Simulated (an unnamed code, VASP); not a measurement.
Two plane-wave programs on EuS

POSCAR

```
EuS
1.0
    0.0000000000      3.0012547747      3.0012547747
    3.0012547747      0.0000000000      3.0012547747
    3.0012547747      3.0012547747      0.0000000000
Eu S
1 1
Direct
    0.5000000000      0.5000000000      0.5000000000
    0.0000000000      0.0000000000      0.0000000000
```

INCAR.step1

```
SYSTEM = EuS
PREC = Accurate
ENCUT = 800
ISMEAR = 0
SIGMA = 0.05
LREAL = .FALSE.
LASPH = .TRUE.
NELM = 200
ISPIN = 2
MAGMOM = 7.58 -0.08
LMAXMIX = 6
LDAU = .TRUE.
LDAUTYPE = 2
LDAUL = 3 -1
LDAUU = 4 0
LDAUJ = 0 0
NBANDS = 22
GGA = PE
ALGO = Normal
EDIFF = 1E-5
LWAVE = .TRUE.
LCHARG = .FALSE.
GGA_COMPAT = .FALSE.
```

The input INCAR.step2:

```
SYSTEM = EuS
PREC = Accurate
ENCUT = 800
EDIFF = 1E-6
ISMEAR = 0
SIGMA = 0.05
LREAL = .FALSE.
LASPH = .TRUE.
NELM = 200
ALGO = Normal
ISIF = 2
LWAVE = .FALSE.
LCHARG = .FALSE.
ISPIN = 2
MAGMOM = 7.58 -0.08
LORBIT = 11
LMAXMIX = 6
LDAU = .TRUE.
LDAUTYPE = 2
LDAUL = 3 -1
LDAUU = 4 0
LDAUJ = 0 0
LDAUPRINT = 1
METAGGA = R2SCAN
LMIXTAU = .TRUE.
LUSE_VDW = .TRUE.
IVDW_NL = 2
BPARAM = 11.95
CPARAM = 0.0093
NBANDS = 22
ISTART = 1
GGA_COMPAT = .FALSE.
```

KPOINTS

```
Automatic mesh
0
G
  8 8 8
  0 0 0
```

Input for the unnamed code:

```yaml
crystal:
  lattice:
    - [0.0, 3.0012547747, 3.0012547747]
    - [3.0012547747, 0.0, 3.0012547747]
    - [3.0012547747, 3.0012547747, 0.0]
  atoms:
    - { symbol: Eu, position: [0.5, 0.5, 0.5], spin: 7.57 }
    - { symbol: S, position: [0.0, 0.0, 0.0] }
basis:
  ecutwfc: 500
  ecutrho_ratio: 4
kpoints:
  mp_grid: { grid: [8, 8, 8] }
hamiltonian:
  xc: r2scan
  dispersion: rvv10
  hubbard:
    sites:
      - { species: Eu, l: f, u_eff: 4.0, starting_ns: start.occupation_matrices }
    ns_hold: { iters: 6 }
scf:
  occupations: { method: gaussian, width: 0.05 }
  lower_state_search: "off"
output:
  forces: true
  stress: true
  eigenvalues: true
  populations: true
  hubbard: { sites: [{ species: Eu, l: f }] }
magnetization:
  spin_polarized: true
```

Alike in both runs: task single point; functional r2SCAN; dispersion rVV10; k mesh 8 × 8 × 8; occupations gaussian, width 0.05 eV; collinear spin; Hubbard terms Eu f U = 4.0 eV.

```csv
,VASP,unnamed code
version,VASP 6.6.1,unnamed code
potentials or method,"VASP PAW PBE potentials, release 64 (Eu, S)","scalar-relativistic, plane waves, PAW"
plane-wave cutoff (eV),800,500
valence electrons in the cell,23,23
```

```tsv
	VASP	unnamed code	unnamed code less VASP
gap on the k mesh at the Fermi level (eV)	0.20	0.57	+0.362
least direct gap on the mesh (eV)	0.40	0.85	+0.448
pressure (GPa)	-2.0	-2.0	-0.05
net moment per atom (μB)	3.50	3.50	0.000
size of the moment on the site where the two differ most (μB)	6.62	6.89	+0.266
```

VASP's potentials were made for PBE, not for r2SCAN. Site moments also hang on the region over which each program counts them. The programs project onto different local orbitals, so the same U acts differently, and such runs can settle in different states. The unnamed code's warnings: stability check not made.

Neither program's run includes spin-orbit coupling.

Time and hardware:

- unnamed code: 5.1 s of wall time on 4 threads of an Intel Xeon Platinum 8488C (Sapphire Rapids), started by `dft run input.yaml --threads 4 --pin off --max-ram 6144MiB --backend cpu --events-out ev --progress --plain --runs-dir out`.

Each time is that of a single run on a shared host, so it is rough. A run may also have computed things that aren't shown. The unnamed code was a development build. These times show the scale of the cost.
